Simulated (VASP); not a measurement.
# LiBeS3 (P4mm) in VASP: notebook

Runs on LiBeS3. Level: PBE. Tasks: single point, relaxation of cell and atoms.

Program: VASP 6.6.1. These are calculated values, not measurements. Logs are shortened: lines on timing, memory, paths and dates and some standing lists are left out, and cuts for length are marked.

## Step 1: The cell of the first run

Symmetry: P4mm, No. 99, tetragonal system. Conventional cell: a = 4.658 Å, b = 4.658 Å, c = 4.174 Å, α = 90.00°, β = 90.00°, γ = 90.00°. Li (site symmetry 4mm) has 4 S at 2.38 Å within 3.1 Å. Be (site symmetry 4mm) has 6 S at 2.06 to 2.36 Å within 2.7 Å. S (site symmetry 2mm) has 2 Be at 2.36 Å and 2 Li at 2.38 Å and 2 S at 2.89 Å within 3.1 Å. S (site symmetry 4mm) has 2 Be at 2.06 to 2.11 Å within 2.7 Å.

## Step 2: Single point, PBE

File INCAR:

```
SYSTEM = LiBeS3
ALGO     = Normal         ! electronic algorithm
EDIFF    = 1E-7           ! SCF threshold, eV
ENCUT    = 520            ! plane-wave cutoff, eV
GGA      = PE             ! functional
ISIF     = 2              ! what is computed and relaxed
ISMEAR   = 0              ! smearing method
LASPH    = .TRUE.         ! aspherical terms in the spheres
LCHARG   = .FALSE.        ! write CHGCAR
LREAL    = .FALSE.        ! projectors in reciprocal space
LWAVE    = .FALSE.        ! write WAVECAR
NBANDS   = 20             ! bands
NELM     = 100            ! most SCF steps
PREC     = Accurate       ! precision mode
SIGMA    = 0.1            ! smearing width, eV
```

File KPOINTS:

```
k-points
0
G
  4 4 4
  0 0 0
```

File POSCAR:

```
LiBeS3
1.0
    4.6577287011      0.0000000000      0.0000000000
    0.0000000000      4.6577287011      0.0000000000
    0.0000000000      0.0000000000      4.1744189943
Li Be S
1 1 3
Direct
    0.5000000000      0.5000000000      0.2213852253
    0.0000000000      0.0000000000      1.0117919467
    0.0000000000      0.5000000000      0.1071331497
    0.5000000000      0.0000000000      0.1071331497
    0.0000000000      0.0000000000      0.5173079486
```

Potentials or basis: VASP PAW PBE potentials, release 64 (Li_sv, Be, S).

On the command line:

```console
> cat potpaw_PBE.64/Li_sv/POTCAR potpaw_PBE.64/Be/POTCAR potpaw_PBE.64/S/POTCAR > POTCAR
> mpirun -np 1 vasp_std > vasp.out
```

OUTCAR:

```text
SYSTEM = LiBeS3
   EDIFF = 1E-7
   ENCUT = 520
   GGA = PE
   ISIF = 2
   ISMEAR = 0
   LASPH = .TRUE.
   LREAL = .FALSE.
   NELM = 100
   PREC = Accurate

 ion  position               nearest neighbor table
   1  0.500  0.500  0.221-   3 2.38   4 2.38   4 2.38   3 2.38
   2  0.000  0.000  0.012-   5 2.06   5 2.11   4 2.36   3 2.36   3 2.36   4 2.36
   3  0.000  0.500  0.107-   2 2.36   2 2.36   1 2.38   1 2.38
   4  0.500  0.000  0.107-   2 2.36   2 2.36   1 2.38   1 2.38
   5  0.000  0.000  0.517-   2 2.06   2 2.11

  LATTYP: Found a simple tetragonal cell.
 ALAT       =     4.6577287011
 C/A-ratio  =     0.8962348952

  Lattice vectors:

 A1 = (   4.6577287011,   0.0000000000,   0.0000000000)
 A2 = (   0.0000000000,   4.6577287011,   0.0000000000)
 A3 = (   0.0000000000,   0.0000000000,   4.1744189943)

Analysis of symmetry for initial positions (statically):
=====================================================================
 Subroutine PRICEL returns:
 Original cell was already a primitive cell.

 Routine SETGRP: Setting up the symmetry group for a
 simple tetragonal supercell.

 Subroutine GETGRP returns: Found  8 space group operations
 (whereof  8 operations were pure point group operations)
 out of a pool of 16 trial point group operations.

The static configuration has the point symmetry C_4v.

Analysis of symmetry for dynamics (positions and initial velocities):
=====================================================================
 Subroutine PRICEL returns:
 Original cell was already a primitive cell.

 Routine SETGRP: Setting up the symmetry group for a
 simple tetragonal supercell.

 Subroutine GETGRP returns: Found  8 space group operations
 (whereof  8 operations were pure point group operations)
 out of a pool of 16 trial point group operations.

The dynamic configuration has the point symmetry C_4v.

 Subroutine INISYM returns: Found  8 space group operations
 (whereof  8 operations are pure point group operations),
 and found     1 'primitive' translations

----------------------------------------------------------------------------------------

                                     Primitive cell

  volume of cell :      90.5617

  direct lattice vectors                    reciprocal lattice vectors
[... 84 lines left out ...]
   ENCUT  =  520.0 eV  38.22 Ry    6.18 a.u.   8.66  8.66  7.76*2*pi/ulx,y,z
   NELM   =    100;   NELMIN=  2; NELMDL= -5     # of ELM steps
   EDIFF  = 0.1E-06   stopping-criterion for ELM
   LREAL  =      F    real-space projection
   EDIFFG = 0.1E-05   stopping-criterion for IOM
   NSW    =      0    number of steps for IOM
   IBRION =     -1    ionic relax: 0-MD 1-quasi-New 2-CG
   NFREE  =      0    steps in history (QN), initial steepest desc. (CG)
   ISIF   =      2    stress and relaxation
   ISYM   =      2    0-nonsym 1-usesym 2-fastsym
   POTIM  = 0.5000    time-step for ionic-motion
   TEBEG  =    0.0;   TEEND  =   0.0 temperature during run
   PSTRESS=    0.0 pullay stress
   NELECT =      23.0000    total number of electrons
   NUPDOWN=      -1.0000    fix difference up-down
   EMIN   =  10.00;   EMAX   =-10.00  energy-range for DOS
   EFERMI =   0.00;   METHOD = LEGACY
   ISMEAR =     0;   SIGMA  =   0.10  broadening in eV -4-tet -1-fermi 0-gaus
   EFERMI_NEDOS =   21; number of points for ismear=-14 and -15
   IALGO  =     38    algorithm
   IMIX   =      4    mixing-type and parameters
     AMIX     =   0.40;   BMIX     =  1.00
     AMIX_MAG =   1.60;   BMIX_MAG =  1.00
  volume/ion in A,a.u.               =      18.11       122.23
  Fermi-wavevector in a.u.,A,eV,Ry     =   1.036739  1.959152 14.623911  1.074827
  Thomas-Fermi vector in A             =   2.171144
   LORBIT       =      0    0 simple, 1 ext, 2 COOP (PROOUT), +10 PAW based schemes
   GGA     = PE    functional components
   LHFCALC =     F    Hartree Fock is set to
   AEXX    =    0.0000 exact exchange contribution
   IVDW    =     0    specifies the selected vdW correction
   LEPSILON=     F    determine dielectric tensor
   LRPA    =     F    only Hartree local field effects (RPA)
 non-spin polarized calculation
 Gauss-broadening in eV      SIGMA  =   0.10
  energy-cutoff  :      520.00
  volume of cell :       90.56
 maximum number of plane-waves:      2464
 NGX is ok and might be reduce to    36

 number of electron      22.9999995 magnetization

 Free energy of the ion-electron system (eV)
  ---------------------------------------------------
  ext. energy  EPLUGINS =         0.00000000
  ---------------------------------------------------
  free energy    TOTEN  =       -18.34400351 eV

  energy without entropy =      -18.33275841  energy(sigma->0) =      -18.33838096

 E-fermi :   2.9671     XC(G=0):  -8.8389

 val. band max:        2.9329203016   @ k =   0.2500   0.2500   0.5000
 cond. band min:       3.0161522465   @ k =   0.5000   0.2500   0.5000
 fundamental gap:      0.0832319449
 Fermi energy:         2.9671010863

 k-point     1 :       0.0000    0.0000    0.0000
  band No.  band energies     occupation
      1     -41.7313      2.00000
      2     -11.1361      2.00000
      3      -7.9774      2.00000
      4      -7.9491      2.00000
      5      -2.1867      2.00000
      6      -2.1867      2.00000
[... 403 lines left out ...]
     19      11.2164      0.00000
     20      11.3256      0.00000

------------------------ aborting loop because EDIFF is reached ----------------------------------------

  FORCE on cell =-STRESS in cart. coord.  units (eV):
  Direction    XX          YY          ZZ          XY          YZ          ZX
  --------------------------------------------------------------------------------------
  -------------------------------------------------------------------------------------
  Total       -0.0090202     -0.0090202      0.0450116      0.0000000      0.0000000      0.0000000
  in kB       -0.1595811     -0.1595811      0.7963262      0.0000000      0.0000000      0.0000000
  external PRESSURE =       0.1590547 kB  Pullay stress =       0.0000000 kB

 VOLUME and BASIS-vectors are now :
 -----------------------------------------------------------------------------
  energy-cutoff  :      520.00
  volume of cell :       90.56
      direct lattice vectors                 reciprocal lattice vectors
     4.657728701  0.000000000  0.000000000     0.214696919  0.000000000  0.000000000
     0.000000000  4.657728701  0.000000000     0.000000000  0.214696919  0.000000000
     0.000000000  0.000000000  4.174418994     0.000000000  0.000000000  0.239554295

 POSITION                                       TOTAL-FORCE (eV/Angst)
 -----------------------------------------------------------------------------------
      2.32886      2.32886      0.92415        -0.000000     -0.000000      0.003844
      0.00000      0.00000      0.04922        -0.000000     -0.000000      0.012418
      0.00000      2.32886      0.44722        -0.000000     -0.000000     -0.002098
      2.32886      0.00000      0.44722        -0.000000      0.000000     -0.002098
      0.00000      0.00000      2.15946         0.000000     -0.000000     -0.012066
 -----------------------------------------------------------------------------------
    total drift:                                0.000000      0.000000      0.000298

  FREE ENERGIE OF THE ION-ELECTRON SYSTEM (eV)
  ---------------------------------------------------
  free  energy   TOTEN  =       -18.3440035122 eV

  energy  without entropy=      -18.3327584078  energy(sigma->0) =      -18.33838096
```

stdout:

```text
POSCAR found type information on POSCAR LiBeS
 POSCAR found :  3 types and       5 ions
 scaLAPACK will be used
 LDA part: xc-table for (Slater+PW92), standard interpolation
 POSCAR, INCAR and KPOINTS ok, starting setup
 FFT: planning ... GRIDC
 FFT: planning ... GRID_SOFT
 FFT: planning ... GRID
 WAVECAR not read
 entering main loop
```

It took 17 s on 1 thread of AMD EPYC 9R45 (Zen 5), shared host; peak memory 0.17 GiB.

Results:

| Property | Result |
| --- | --- |
| Free energy | -18.3440 eV |
| Largest force | 0.012 eV/Å |
| Band gap on the k mesh | zero (an odd number of electrons rules out a gap without spin polarisation) |

Forces in eV/Å, atoms in the order of the input:
```
Li   0.000  0.000  0.004
Be   0.000  0.000  0.012
S    0.000  0.000 -0.002
S    0.000  0.000 -0.002
S    0.000  0.000 -0.012
```

Caveat: the k points lie up to 0.38 Å⁻¹ apart, too coarse for converged energies and pressures of a metal; the cutoff is under 1.25 times the usual one of these potentials, so pressure, stress and relaxed cells hold a basis-set (Pulay) error; an odd number of electrons without spin polarisation forces a metal; a magnetic or distorted state may lie lower.

## Step 3: Single point, PBE

This run uses another cell than the first one, of 17.90 Å³/atom.

File INCAR:

```
PREC = Accurate ; ENCUT = 520
EDIFF = 1E-7 ; ISMEAR = 0
SIGMA = 0.1 ; LREAL = False
LASPH = True ; NELM = 100
ALGO = Normal ; ISIF = 2
LWAVE = False ; LCHARG = False
GGA = PE ; NBANDS = 20
```

File KPOINTS:

```
regular mesh
0
Gamma
  8 8 10
```

File POSCAR:

```
LiBeS3
1.0
    4.6138017078      0.0000000000      0.0000000000
    0.0000000000      4.6138017078      0.0000000000
    0.0000000000      0.0000000000      4.2033061518
Li Be S
1 1 3
Direct
    0.5000000000      0.5000000000      0.2771077966
    0.0000000000      0.0000000000     -0.0043762972
    0.0000000000      0.5000000000      0.0938644985
    0.5000000000      0.0000000000      0.0938644985
    0.0000000000      0.0000000000      0.5042909236
```

Potentials or basis: VASP PAW PBE potentials, release 64 (Li_sv, Be, S).

On the command line:

```console
> cat potpaw_PBE.64/Li_sv/POTCAR potpaw_PBE.64/Be/POTCAR potpaw_PBE.64/S/POTCAR > POTCAR
> mpirun -np 1 vasp_std > vasp.out
```

Wall time 62 s (1 thread of AMD EPYC 9R45 (Zen 5), shared host); peak memory 0.25 GiB.

It converged, with:

```
Free energy            : -18.3239 eV
Largest force          : 0.006 eV/Å
Band gap on the k mesh : zero (an odd number of electrons rules out a gap without spin polarisation)
```

Forces on the atoms (eV/Å):
```
Li   0.000  0.000  0.004
Be   0.000  0.000 -0.006
S    0.000  0.000 -0.001
S    0.000  0.000 -0.001
S    0.000  0.000  0.004
```

Levels at points of the mesh, in eV from the Fermi level:
```csv
k point,band 10,band 11,band 12,band 13,band 14,band 15
"(0.00, 0.00, 0.00)",-0.81,-0.44,0.41,0.41,2.77,5.37
"(0.50, 0.00, 0.00)",-1.73,-0.71,-0.20,0.34,4.73,5.08
"(0.50, 0.50, 0.00)",-0.90,-0.90,-0.12,0.65,5.59,5.59
"(0.00, 0.00, 0.50)",-1.86,-1.36,-0.56,-0.56,5.36,5.64
"(0.50, 0.00, 0.50)",-1.71,-1.69,0.17,1.15,4.98,5.73
"(0.50, 0.50, 0.50)",0.33,0.71,1.09,1.09,3.38,4.62
```

Caveat: the cutoff is under 1.25 times the usual one of these potentials, so pressure, stress and relaxed cells hold a basis-set (Pulay) error; an odd number of electrons without spin polarisation forces a metal; a magnetic or distorted state may lie lower.

## Step 4: Relaxation of cell and atoms, PBE

File INCAR:

```
SYSTEM = LiBeS3
PREC = Accurate
ENCUT = 600
EDIFF = 1E-6
ISMEAR = 0
SIGMA = 0.1
LREAL = .False.
LASPH = .True.
NELM = 80
ALGO = Normal
ISIF = 3
LWAVE = .False.
LCHARG = .False.
GGA = PE
IBRION = 2
NSW = 100
EDIFFG = -0.01
```

File KPOINTS:

```
Automatic mesh
0
Gamma
  8 8 10
  0 0 0
```

File POSCAR:

```
LiBeS3
1.0
    4.6577287011      0.0000000000      0.0000000000
    0.0000000000      4.6577287011      0.0000000000
    0.0000000000      0.0000000000      4.1744189943
Li Be S
1 1 3
Direct
    0.5000000000      0.5000000000      0.2213852253
    0.0000000000      0.0000000000      0.0117919467
    0.0000000000      0.5000000000      0.1071331497
    0.5000000000      0.0000000000      0.1071331497
    0.0000000000      0.0000000000      0.5173079486
```

Potentials or basis: VASP PAW PBE potentials, release 64 (Li_sv, Be, S).

On the command line:

```console
> cat potpaw_PBE.64/Li_sv/POTCAR potpaw_PBE.64/Be/POTCAR potpaw_PBE.64/S/POTCAR > POTCAR
> mpirun -np 1 vasp_std > vasp.out
```

OUTCAR:

```text
SYSTEM = LiBeS3
   PREC = Accurate
   ENCUT = 600
   EDIFF = 1E-6
   ISMEAR = 0
   LREAL = .False.
   LASPH = .True.
   NELM = 80
   ISIF = 3
   GGA = PE
   IBRION = 2
   NSW = 100
   EDIFFG = -0.01

 ion  position               nearest neighbor table
   1  0.500  0.500  0.221-   3 2.38   4 2.38   4 2.38   3 2.38
   2  0.000  0.000  0.012-   5 2.06   5 2.11   4 2.36   3 2.36   3 2.36   4 2.36
   3  0.000  0.500  0.107-   2 2.36   2 2.36   1 2.38   1 2.38
   4  0.500  0.000  0.107-   2 2.36   2 2.36   1 2.38   1 2.38
   5  0.000  0.000  0.517-   2 2.06   2 2.11

  LATTYP: Found a simple tetragonal cell.
 ALAT       =     4.6577287011
 C/A-ratio  =     0.8962348952

  Lattice vectors:

 A1 = (   4.6577287011,   0.0000000000,   0.0000000000)
[... 403 lines left out ...]
      3      -7.8252      2.00000
      4      -7.7470      2.00000
      5      -2.0412      2.00000
      6      -2.0412      2.00000
      7      -1.8218      2.00000
      8       2.0871      2.00000
      9       2.0871      2.00000
     10       2.2692      2.00000
     11       2.6570      2.00000
     12       3.5245      0.00000
     13       3.5245      0.00000
     14       5.8915      0.00000
[... 401 lines left out ...]
      2     -10.3570      2.00000
      3      -8.9190      2.00000
      4      -7.9422      2.00000
      5      -2.0838      2.00000
      6      -1.0501      2.00000
      7       0.2039      2.00000
      8       0.5806      2.00000
      9       0.8208      2.00000
     10       1.9063      2.00000
     11       2.4379      2.00000
     12       2.7322      2.00000
     13       3.4478      0.00000
     14       7.9280      0.00000
     15       8.2699      0.00000

 [... further k-points ...]

------------------------ aborting loop because EDIFF is reached ----------------------------------------

  FORCE on cell =-STRESS in cart. coord.  units (eV):
  Direction    XX          YY          ZZ          XY          YZ          ZX
  --------------------------------------------------------------------------------------
  -------------------------------------------------------------------------------------
  Total       -0.0317354     -0.0317354      0.0450097      0.0000000     -0.0000000      0.0000000
  in kB       -0.5693199     -0.5693199      0.8074555      0.0000000     -0.0000000      0.0000000
  external PRESSURE =      -0.1103948 kB  Pullay stress =       0.0000000 kB
[... 20 lines left out ...]
  FREE ENERGIE OF THE ION-ELECTRON SYSTEM (eV)
  ---------------------------------------------------
  free  energy   TOTEN  =       -18.3244971643 eV

  energy  without entropy=      -18.3090127878  energy(sigma->0) =      -18.31675498

 reached required accuracy - stopping structural energy minimisation
```

Wall time 18 min (1 thread of AMD EPYC 9R45 (Zen 5), shared host); peak memory 0.3 GiB.

Results:

* Free energy: -18.3245 eV
* Relaxed volume: 17.86 Å³/atom
* Relaxed cell: a = 4.613 Å, b = 4.613 Å, c = 4.198 Å, α = 90.00°, β = 90.00°, γ = 90.00°
* Space group after relaxing (to 0.1 Å): P4mm (No. 99)
* Energy gained by relaxing: 2.3 meV/atom
* Ionic steps: 33
* Pressure after relaxing: 0.0 GPa
* Largest force after relaxing: 0.005 eV/Å
* Band gap on the k mesh: zero (an odd number of electrons rules out a gap without spin polarisation)

Forces on the atoms (eV/Å):
```
Li   0.000  0.000 -0.001
Be   0.000  0.000  0.005
S    0.000  0.000 -0.003
S    0.000  0.000 -0.003
S    0.000  0.000  0.003
```

Step by step:
```tsv
step	energy change (eV)	largest force (eV/Å)	pressure (GPa)	volume (Å³)
1	0.0000	0.0650	0.14	90.56
2	-0.0005	0.0595	0.01	90.77
3	-0.0006	0.0553	-0.10	90.93
4	-0.0010	0.0541	-0.09	90.89
5	-0.0020	0.0501	-0.06	90.76
6	-0.0034	0.0416	-0.01	90.50
7	-0.0036	0.0920	0.08	89.99
8	-0.0040	0.0610	0.03	90.23
9	-0.0043	0.0603	0.03	90.21
10	-0.0051	0.0579	0.03	90.14
11	-0.0065	0.0529	0.02	90.01
12	-0.0084	0.0450	0.00	89.74
13	-0.0081	0.0503	-0.06	89.20
14	-0.0089	0.0393	-0.03	89.50
15	-0.0095	0.0426	0.02	89.45
16	-0.0100	0.0503	0.11	89.36
17	-0.0103	0.0307	-0.02	89.60
18	-0.0104	0.0440	-0.09	89.72
19	-0.0107	0.0367	-0.06	89.67
20	-0.0111	0.0192	0.03	89.54
21	-0.0111	0.0190	0.03	89.55
22	-0.0111	0.0179	-0.04	89.65
23	-0.0111	0.0168	-0.03	89.62
24	-0.0112	0.0162	-0.02	89.57
25	-0.0113	0.0229	0.04	89.42
26	-0.0113	0.0504	0.13	89.13
27	-0.0114	0.0345	0.08	89.30
28	-0.0114	0.0321	0.07	89.30
29	-0.0115	0.0261	0.05	89.31
30	-0.0116	0.0143	0.02	89.31
31	-0.0116	0.0194	-0.05	89.33
32	-0.0116	0.0053	-0.01	89.32
33	-0.0116	0.0046	-0.01	89.31
```

Final structure:
```
Li Be S
1.0
     4.61263    0.00000    0.00000
     0.00000    4.61263    0.00000
     0.00000    0.00000    4.19760
Li Be S
1 1 3
Cartesian
  2.3063 2.3063 1.1734
  0.0000 0.0000 4.1733
  0.0000 2.3063 0.3946
  2.3063 0.0000 0.3946
  0.0000 0.0000 2.1114
```

Caveat: the cutoff is under 1.25 times the usual one of these potentials, so pressure, stress and relaxed cells hold a basis-set (Pulay) error; an odd number of electrons without spin polarisation forces a metal; a magnetic or distorted state may lie lower.

## Step 5: The runs side by side

```tsv
task	cell	k mesh	cutoff (eV)	gap on the mesh (eV)	largest force (eV/Å)
single point	a = 4.658, b = 4.658, c = 4.174 Å, 5 atoms, atomic positions A	4 × 4 × 4	520	none	0.01
single point	a = 4.614, b = 4.614, c = 4.203 Å, 5 atoms, atomic positions B	8 × 8 × 10	520	none	0.01
relaxation of cell and atoms	relaxed from a = 4.658, b = 4.658, c = 4.174 Å, 5 atoms, atomic positions A	8 × 8 × 10	600	none	-
```

Alike in all rows: level PBE; potentials or basis VASP PAW PBE potentials, release 64 (Li_sv, Be, S); no spin polarisation; smearing gaussian 0.1 eV.

Caveats: some runs use coarse meshes; the cutoff is under 1.25 times the usual one of these potentials, so pressure, stress and relaxed cells hold a basis-set (Pulay) error; an odd number of electrons without spin polarisation forces a metal; a magnetic or distorted state may lie lower.

Absolute energies hang on the potentials; compare differences alone.

The gap in the log of VASP goes by the Fermi energy; the results here count the filled bands.